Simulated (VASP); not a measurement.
MoSe2, 3 atoms in the cell. The cell holds a slab with vacuum, 3 atoms: a = 3.282 Å, b = 3.282 Å, c = 32.683 Å, α = 90.00°, β = 90.00°, γ = 120.00°. 

```yaml
Program: VASP 6.6.1
Task: single point
Functional: PBE
Dispersion: D3(BJ)
Potentials_or_basis: VASP PAW PBE potentials, release 64 (Se, Mo_sv)
Cutoff: 400 eV
k_mesh: 9 × 9 × 1
Occupations: gaussian, width 0.02 eV
Spin: no spin polarisation
Dipole_correction: yes
Further_INCAR_settings: ALGO = Normal; EDIFF = 1e-06; NBANDS = 20; NELMDL = -8
```

Potentials or basis: VASP PAW PBE potentials, release 64 (Se, Mo_sv).

The run is started by

```sh
$ cat potpaw_PBE.64/Se/POTCAR potpaw_PBE.64/Mo_sv/POTCAR > POTCAR
$ mpirun -np 1 vasp_std > vasp.out
```

Hardware: 1 thread of Intel(R) Xeon(R) Platinum 8259CL CPU @ 2.50GHz (Skylake/Cascade Lake) (shared host).

Estimate the wall time of this run.

Run time: 91 s on 1 thread of Intel(R) Xeon(R) Platinum 8259CL CPU @ 2.50GHz (Skylake/Cascade Lake), with other jobs on the host, peak memory 0.37 GiB. Counts: scf iterations 25, k points 12.
